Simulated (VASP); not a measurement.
# TiRuN2: single point with PBE

Crystal: TiRuN2.

```
CELL_PARAMETERS angstrom
1.58561 0.91545 4.42124
-1.58561 0.91545 4.42124
0.00000 -1.83091 4.42124
ATOMIC_POSITIONS crystal
Ti 0.00000 0.00000 0.00000
Ru 0.50000 0.50000 0.50000
N 0.75036 0.75036 0.75036
N 0.24964 0.24964 0.24964
```

```
Program                 : VASP 6.6.1
Task                    : single point
Functional              : PBE
Potentials or basis     : VASP PAW PBE potentials, release 64 (Ti_sv, Ru_pv, N)
Cutoff                  : 520 eV
k mesh                  : 12 × 12 × 12
Occupations             : gaussian, width 0.1 eV
Spin                    : no spin polarisation
Dipole correction       : no
k mesh for the DOS      : 18 × 18 × 18
Occupations for the DOS : tetrahedron
Further INCAR settings  : ALGO = Normal; EDIFF = 1e-06; NBANDS = 26
```

```
Valence electrons inside the program's atomic spheres : Ti 10.26; Ru 12.69; N 3.71
```

Levels at points of the mesh, in eV from the Fermi level:
```
           k point  band 15  band 16  band 17  band 18  band 19  band 20  band 21  band 22
(0.00, 0.00, 0.00)    -2.26    -2.26    -1.38    -1.01    -0.36    -0.36     1.41     1.41
(0.50, 0.00, 0.00)    -4.85    -1.38    -0.70    -0.22     0.21     1.36     1.46     2.76
(0.50, 0.50, 0.00)    -3.76    -2.53    -0.92    -0.47     0.54     1.48     1.90     2.22
(0.50, 0.50, 0.50)    -4.80    -2.01    -2.01    -0.94     0.13     0.13     0.34     3.10
```

It took 15 min on 1 thread of Oxide Virtual Turin-like Processor, on a shared host, peak memory 0.63 GiB.
